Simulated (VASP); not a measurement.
# ZrH (P-6m2) in VASP: notebook

Runs on ZrH. Level: PBE. Tasks: single point, relaxation of cell and atoms.

All numbers are computed with VASP 6.6.1; they aren't measurements. Logs are shortened: lines on timing, memory, paths and dates and some standing lists are left out, and cuts for length are marked.

## (1) The cell of the first run

Symmetry: P-6m2, No. 187, hexagonal system. The conventional cell has a = 3.135 Å, b = 3.135 Å, c = 2.947 Å, α = 90.00°, β = 90.00°, γ = 120.00°. Within 3.2 Å of Zr (site symmetry -6m2) lie 6 H at 2.33 Å and 8 Zr at 2.95 to 3.13 Å. Within 3.2 Å of H (site symmetry -6m2) lie 6 Zr at 2.33 Å and 8 H at 2.95 to 3.13 Å.

The cell was generated, and may not be a known phase.

## (2) Single point, PBE, collinear spin

Contents of INCAR:

```
SYSTEM = ZrH
PREC = Accurate
ENCUT = 500
EDIFF = 1E-6
ISMEAR = 0
SIGMA = 0.1
LREAL = .False.
LASPH = .True.
NELM = 200
ALGO = Normal
ISIF = 2
LWAVE = .False.
LCHARG = .True.
ISPIN = 2
MAGMOM = 1 0
LORBIT = 11
LMAXMIX = 4
GGA = PE
LELF = .True.
LVHAR = .True.
NBANDS = 18
GGA_COMPAT = .False.
```

Contents of KPOINTS:

```
regular mesh
0
Gamma
  6 6 6
  0 0 0
```

Contents of POSCAR:

```
ZrH
1.0
    3.1348736214      0.0000000000      0.0000000000
   -1.5674368107      2.7148801938      0.0000000000
    0.0000000000      0.0000000000      2.9466462634
Zr H
1 1
Direct
    0.0000000000      0.0000000000      0.0000000000
    0.3333333333      0.6666666667      0.5000000000
```

Potentials or basis: VASP PAW PBE potentials, release 64 (Zr_sv, H).

Started as:

```sh
$ cat potpaw_PBE.64/Zr_sv/POTCAR potpaw_PBE.64/H/POTCAR > POTCAR
$ mpirun -np 1 vasp_std > vasp.out
```

OUTCAR:

```text
SYSTEM = ZrH
   PREC = Accurate
   ENCUT = 500
   EDIFF = 1E-6
   ISMEAR = 0
   LREAL = .False.
   LASPH = .True.
   NELM = 200
   ISIF = 2
   ISPIN = 2
   LORBIT = 11
   GGA = PE

 ion  position               nearest neighbor table
   1  0.000  0.000  0.000-   2 2.33   2 2.33   2 2.33   2 2.33   2 2.33   2 2.33
   2  0.333  0.667  0.500-   1 2.33   1 2.33   1 2.33   1 2.33   1 2.33   1 2.33

  LATTYP: Found a hexagonal cell.
 ALAT       =     3.1348736214
 C/A-ratio  =     0.9399569550

  Lattice vectors:

 A1 = (   3.1348736214,   0.0000000000,   0.0000000000)
 A2 = (  -1.5674368107,   2.7148801938,   0.0000000000)
 A3 = (   0.0000000000,   0.0000000000,   2.9466462634)

Analysis of symmetry for initial positions (statically):
=====================================================================
 Subroutine PRICEL returns:
 Original cell was already a primitive cell.

 Routine SETGRP: Setting up the symmetry group for a
 hexagonal supercell.

 Subroutine GETGRP returns: Found 12 space group operations
 (whereof 12 operations were pure point group operations)
 out of a pool of 24 trial point group operations.

The static configuration has the point symmetry D_3h.

Analysis of symmetry for dynamics (positions and initial velocities):
=====================================================================
 Subroutine PRICEL returns:
 Original cell was already a primitive cell.

 Routine SETGRP: Setting up the symmetry group for a
 hexagonal supercell.

 Subroutine GETGRP returns: Found 12 space group operations
 (whereof 12 operations were pure point group operations)
 out of a pool of 24 trial point group operations.

The dynamic configuration has the point symmetry D_3h.

Analysis of structural, dynamic, and magnetic symmetry:
=====================================================================
 Subroutine PRICEL returns:
 Original cell was already a primitive cell.

 Routine SETGRP: Setting up the symmetry group for a
 hexagonal supercell.

 Subroutine GETGRP returns: Found 12 space group operations
 (whereof 12 operations were pure point group operations)
 out of a pool of 24 trial point group operations.

The overall configuration has the point symmetry D_3h.

 Subroutine INISYM returns: Found 12 space group operations
 (whereof 12 operations are pure point group operations),
 and found     1 'primitive' translations

----------------------------------------------------------------------------------------

                                     Primitive cell

  volume of cell :      25.0783

  direct lattice vectors                    reciprocal lattice vectors
     3.134873621  0.000000000  0.000000000     0.318992126  0.184170190  0.000000000
    -1.567436811  2.714880194  0.000000000     0.000000000  0.368340379  0.000000000
     0.000000000  0.000000000  2.946646263     0.000000000  0.000000000  0.339368866

  length of vectors
     3.134873621  3.134873621  2.946646263     0.368340379  0.368340379  0.339368866

  position of ions in fractional coordinates (direct lattice)
     0.000000000  0.000000000  0.000000000
     0.333333333  0.666666667  0.500000000

  ion indices of the primitive-cell ions
   primitive index   ion index
                 1           1
                 2           2

----------------------------------------------------------------------------------------

 KPOINTS: regular mesh

Automatic generation of k-mesh.
 Grid dimensions read from file:
 generate k-points for:    6    6    6

 Generating k-lattice:

  Cartesian coordinates                     Fractional coordinates (reciprocal lattice)
     0.053165354  0.030695032  0.000000000     0.166666667 -0.000000000  0.000000000
     0.000000000  0.061390063  0.000000000     0.000000000  0.166666667  0.000000000
     0.000000000  0.000000000  0.056561478     0.000000000  0.000000000  0.166666667

  Length of vectors
     0.061390063  0.061390063  0.056561478

  Shift w.r.t. Gamma in fractional coordinates (k-lattice)
     0.000000000  0.000000000  0.000000000

 Subroutine IBZKPT returns following result:
 ===========================================

 Found     28 irreducible k-points:

 Following reciprocal coordinates:
            Coordinates               Weight
  0.000000  0.000000  0.000000      1.000000
  0.166667  0.000000  0.000000      6.000000
  0.333333  0.000000  0.000000      6.000000
  0.500000  0.000000  0.000000      3.000000
  0.166667  0.166667  0.000000      6.000000
  0.333333  0.166667  0.000000     12.000000
[... 16 lines left out ...]
  0.166667  0.000000  0.500000      6.000000
  0.333333  0.000000  0.500000      6.000000
 [... further k-points ...]
   k-points           NKPTS =     28   k-points in BZ     NKDIM =     28   number of bands    NBANDS=     18
   number of dos      NEDOS =    301   number of ions     NIONS =      2
   total plane-waves  NPLWV =  13824
   dimension x,y,z NGX =    24 NGY =   24 NGZ =   24
   dimension x,y,z NGXF=    48 NGYF=   48 NGZF=   48
   ions per type =               1   1
   NGX,Y,Z   is equivalent  to a cutoff of  12.73, 12.73, 13.54 a.u.
   NGXF,Y,Z  is equivalent  to a cutoff of  25.45, 25.45, 27.08 a.u.
 SYSTEM =  ZrH
   PREC   = accura    normal or accurate (medium, high low for compatibility)
   ISTART =      0    job   : 0-new  1-cont  2-samecut
   ICHARG =      2    charge: 1-file 2-atom 10-const
   ISPIN  =      2    spin polarized calculation?
   LNONCOLLINEAR =      F non collinear calculations
   LSORBIT =      F    spin-orbit coupling
   LASPH  =      T    aspherical Exc in radial PAW
   ENCUT  =  500.0 eV  36.75 Ry    6.06 a.u.   5.72  5.72  5.37*2*pi/ulx,y,z
   NELM   =    200;   NELMIN=  2; NELMDL= -5     # of ELM steps
   EDIFF  = 0.1E-05   stopping-criterion for ELM
   LREAL  =      F    real-space projection
   EDIFFG = 0.1E-04   stopping-criterion for IOM
   NSW    =      0    number of steps for IOM
   IBRION =     -1    ionic relax: 0-MD 1-quasi-New 2-CG
   NFREE  =      0    steps in history (QN), initial steepest desc. (CG)
   ISIF   =      2    stress and relaxation
   ISYM   =      2    0-nonsym 1-usesym 2-fastsym
   POTIM  = 0.5000    time-step for ionic-motion
   TEBEG  =    0.0;   TEEND  =   0.0 temperature during run
   PSTRESS=    0.0 pullay stress
   NELECT =      13.0000    total number of electrons
   NUPDOWN=      -1.0000    fix difference up-down
   EMIN   =  10.00;   EMAX   =-10.00  energy-range for DOS
   EFERMI =   0.00;   METHOD = LEGACY
   ISMEAR =     0;   SIGMA  =   0.10  broadening in eV -4-tet -1-fermi 0-gaus
   EFERMI_NEDOS =   21; number of points for ismear=-14 and -15
   IALGO  =     38    algorithm
   IMIX   =      4    mixing-type and parameters
     AMIX     =   0.40;   BMIX     =  1.00
     AMIX_MAG =   1.60;   BMIX_MAG =  1.00
  volume/ion in A,a.u.               =      12.54        84.62
  Fermi-wavevector in a.u.,A,eV,Ry     =   1.315093  2.485165 23.530853  1.729469
  Thomas-Fermi vector in A             =   2.445300
   LORBIT       =     11    0 simple, 1 ext, 2 COOP (PROOUT), +10 PAW based schemes
   GGA     = PE    functional components
   LHFCALC =     F    Hartree Fock is set to
   AEXX    =    0.0000 exact exchange contribution
   IVDW    =     0    specifies the selected vdW correction
   LEPSILON=     F    determine dielectric tensor
   LRPA    =     F    only Hartree local field effects (RPA)
 spin polarized calculation
 Gauss-broadening in eV      SIGMA  =   0.10
  energy-cutoff  :      500.00
  volume of cell :       25.08
 maximum number of plane-waves:       660
 NGX is ok and might be reduce to    24
   NGX = 11   NGY = 11   NGZ = 11

 number of electron      13.0000001 magnetization       0.1935184

 Free energy of the ion-electron system (eV)
  ---------------------------------------------------
  ext. energy  EPLUGINS =         0.00000000
  ---------------------------------------------------
  free energy    TOTEN  =       -12.13400368 eV

  energy without entropy =      -12.13178803  energy(sigma->0) =      -12.13289585

 E-fermi :   8.8325     XC(G=0): -11.2157

 val. band max:        8.7726459740   @ k =   0.5000   0.0000   0.1667
 cond. band min:       8.9571552442   @ k =   0.3333   0.0000   0.1667
 fundamental gap:      0.1845092702
 Fermi energy:         8.8324910642

 spin component 1

 k-point     1 :       0.0000    0.0000    0.0000
  band No.  band energies     occupation
      1     -40.0051      1.00000
      2     -17.5608      1.00000
      3     -17.5529      1.00000
      4     -17.5529      1.00000
      5       0.4519      1.00000
      6       6.7169      1.00000
[... 10 lines left out ...]
     17      28.3610      0.00000
     18      32.1669      0.00000
[... 463 lines left out ...]
 k-point    24 :       0.3333    0.0000    0.5000
  band No.  band energies     occupation
      1     -39.7844      1.00000
      2     -18.5641      1.00000
      3     -18.1120      1.00000
      4     -17.6022      1.00000
      5       2.9687      1.00000
      6       7.4895      1.00000
[... 10 lines left out ...]
     17      29.4422      0.00000
     18      31.5232      0.00000

 [... further k-points ...]

 spin component 2

 k-point     1 :       0.0000    0.0000    0.0000
  band No.  band energies     occupation
      1     -39.9276      1.00000
      2     -17.4916      1.00000
      3     -17.4916      1.00000
      4     -17.4340      1.00000
      5       0.5269      1.00000
      6       7.0703      1.00000
[... 10 lines left out ...]
     17      28.4244      0.00000
     18      32.1665      0.00000
[... 463 lines left out ...]
 k-point    24 :       0.3333    0.0000    0.5000
  band No.  band energies     occupation
      1     -39.7110      1.00000
      2     -18.3977      1.00000
      3     -18.0534      1.00000
      4     -17.5430      1.00000
      5       3.0123      1.00000
      6       7.5410      1.00000
[... 10 lines left out ...]
     17      29.4850      0.00000
     18      31.6581      0.00000

 [... further k-points ...]

------------------------ aborting loop because EDIFF is reached ----------------------------------------

  FORCE on cell =-STRESS in cart. coord.  units (eV):
  Direction    XX          YY          ZZ          XY          YZ          ZX
  --------------------------------------------------------------------------------------
  -------------------------------------------------------------------------------------
  Total       -0.0271917     -0.0271917     -0.0440855      0.0000000      0.0000000      0.0000000
  in kB       -1.7371934     -1.7371934     -2.8164865      0.0000000      0.0000000      0.0000000
  external PRESSURE =      -2.0969578 kB  Pullay stress =       0.0000000 kB

 VOLUME and BASIS-vectors are now :
 -----------------------------------------------------------------------------
  energy-cutoff  :      500.00
  volume of cell :       25.08
      direct lattice vectors                 reciprocal lattice vectors
     3.134873621  0.000000000  0.000000000     0.318992126  0.184170190  0.000000000
    -1.567436811  2.714880194  0.000000000     0.000000000  0.368340379  0.000000000
     0.000000000  0.000000000  2.946646263     0.000000000  0.000000000  0.339368866

 POSITION                                       TOTAL-FORCE (eV/Angst)
 -----------------------------------------------------------------------------------
      0.00000      0.00000      0.00000         0.000000     -0.000000      0.000000
     -0.00000      1.80992      1.47332        -0.000000      0.000000      0.000000
 -----------------------------------------------------------------------------------
    total drift:                                0.000000     -0.000000      0.000000

  FREE ENERGIE OF THE ION-ELECTRON SYSTEM (eV)
  ---------------------------------------------------
  free  energy   TOTEN  =       -12.1340036786 eV

  energy  without entropy=      -12.1317880295  energy(sigma->0) =      -12.13289585

 total charge

# of ion       s       p       d       tot
------------------------------------------
    1        2.200   5.953   1.765   9.918
    2        0.500   0.015   0.000   0.515
--------------------------------------------------
tot          2.700   5.968   1.765  10.433

 magnetization (x)

# of ion       s       p       d       tot
------------------------------------------
    1        0.008   0.005   0.122   0.136
    2       -0.002   0.001   0.000  -0.002
--------------------------------------------------
tot          0.006   0.006   0.122   0.134
```

Wall time 19 s (1 thread of Intel Xeon 8481C, shared host); peak memory 0.16 GiB.

Results:

```yaml
Free_energy: -12.1340 eV
Pressure: -0.2 GPa
Net_moment: 0.19 μB per cell
Site_moments: Zr +0.14; H -0.00 μB
Valence_electrons_inside_the_program's_atomic_spheres: Zr 9.92; H 0.52
```

Stress tensor (GPa, compression positive):
```
-0.17  0.00  0.00
 0.00 -0.17  0.00
 0.00  0.00 -0.28
```

Levels at points of the mesh, in eV from the Fermi level:
Spin up:
| k point | band 2 | band 3 | band 4 | band 5 | band 6 | band 7 | band 8 | band 9 | band 10 | band 11 |
| --- | --- | --- | --- | --- | --- | --- | --- | --- | --- | --- |
| (0.00, 0.00, 0.00) | -26.39 | -26.39 | -26.39 | -8.38 | -2.12 | 0.69 | 0.69 | 5.09 | 5.09 | 5.87 |
| (0.50, 0.00, 0.00) | -27.34 | -26.60 | -26.28 | -5.72 | -1.76 | -1.44 | 2.07 | 4.47 | 5.33 | 7.80 |
| (0.00, 0.00, 0.50) | -27.55 | -26.28 | -26.28 | -4.92 | -2.86 | 1.54 | 1.54 | 2.14 | 2.14 | 8.35 |
| (0.50, 0.00, 0.50) | -27.34 | -27.15 | -26.48 | -6.12 | -1.64 | 0.85 | 1.49 | 4.75 | 5.66 | 6.52 |
Spin down:
```
           k point  band 4  band 5  band 6  band 7  band 8  band 9
(0.00, 0.00, 0.00)  -26.27   -8.31   -1.76    0.74    0.74    5.14
(0.50, 0.00, 0.00)  -26.16   -5.69   -1.65   -1.04    2.11    4.52
(0.00, 0.00, 0.50)  -26.22   -4.88   -2.80    1.59    1.59    2.27
(0.50, 0.00, 0.50)  -26.43   -6.08   -1.59    0.97    1.57    4.78
```

Caveat: the k points lie up to 0.39 Å⁻¹ apart; a moment this small can come from the mesh or the smearing.

## (3) Relaxation of cell and atoms, PBE

This run uses another cell than the first one, of 9.98 Å³/atom.

Contents of INCAR:

```
ALGO = Normal ; EDIFF = 1E-7
EDIFFG = -0.04 ; ENCUT = 500
GGA = PE ; GGA_COMPAT = False
IBRION = 2 ; ISIF = 3
ISMEAR = 0 ; LASPH = True
LCHARG = False ; LREAL = False
LWAVE = False ; NELM = 120
NELMIN = 4 ; NSW = 90
PREC = Accurate ; SIGMA = 0.1
```

Contents of KPOINTS:

```
k-points
0
Gamma
  6 6 6
```

Contents of POSCAR:

```
ZrH
1.0
    2.8661720100      0.0000000000      0.0000000000
   -1.4330860100      2.4821777700      0.0000000000
    0.0000000000      0.0000000000      2.8066681200
Zr H
1 1
Direct
    0.0000000000      0.0000000000      0.0000000000
    0.3333333300      0.6666666700      0.5000000000
```

Potentials or basis: VASP PAW PBE potentials, release 64 (Zr_sv, H).

Started as:

```sh
$ cat potpaw_PBE.64/Zr_sv/POTCAR potpaw_PBE.64/H/POTCAR > POTCAR
$ mpirun -np 1 vasp_std > vasp.out
```

Wall time 18 s (1 thread of Intel Xeon 8481C, shared host); peak memory 0.14 GiB.

It converged, with:

```yaml
Free_energy: -12.1186 eV
Relaxed_volume: 12.56 Å³/atom
Relaxed_cell: a = 3.137 Å, b = 3.137 Å, c = 2.948 Å, α = 90.00°, β = 90.00°, γ = 120.00°
Space_group_after_relaxing_to_0.1_Å: P-6m2 (No. 187)
Energy_gained_by_relaxing: 263.7 meV/atom
Ionic_steps: 5
Pressure_after_relaxing: -0.3 GPa
Band_gap_on_the_k_mesh: zero (an odd number of electrons rules out a gap without spin polarisation)
```

Stress tensor (GPa, compression positive):
```
-0.40  0.00  0.00
 0.00 -0.40  0.00
 0.00  0.00 -0.22
```

The path:
```csv
step,energy change (eV),largest force (eV/Å),pressure (GPa),volume (Å³)
1,0.0000,0.0000,37.38,19.97
2,-0.4573,0.0000,-8.60,27.47
3,-0.5264,0.0000,-0.09,25.06
4,-0.5263,0.0000,-0.56,25.17
5,-0.5274,0.0000,-0.34,25.11
```

Final structure:
```
Zr H
1.0
     3.13664    0.00000    0.00000
    -1.56832    2.71641    0.00000
     0.00000    0.00000    2.94760
Zr H
1 1
Direct
  0.00000 0.00000 0.00000
  0.33333 0.66667 0.50000
```

Levels at points of the mesh, in eV from the Fermi level:
```
           k point  band 2  band 3  band 4  band 5  band 6  band 7  band 8  band 9  band 10
(0.00, 0.00, 0.00)  -26.30  -26.30  -26.26   -8.27   -1.87    0.78    0.78    5.18     5.18
(0.50, 0.00, 0.00)  -27.25  -26.51  -26.15   -5.64   -1.63   -1.19    2.16    4.56     5.41
(0.00, 0.00, 0.50)  -27.40  -26.20  -26.20   -4.83   -2.77    1.62    1.62    2.27     2.27
(0.50, 0.00, 0.50)  -27.19  -27.06  -26.40   -6.03   -1.56    0.98    1.60    4.81     5.73
```

Caveat: the k points lie up to 0.39 Å⁻¹ apart in the final cell, too coarse for converged energies and pressures of a metal; the volume moved by over 15 % at a fixed basis, so the end points are rough; an odd number of electrons without spin polarisation forces a metal; a magnetic or distorted state may lie lower.

The gap in the log of VASP goes by the Fermi energy; the results here count the filled bands.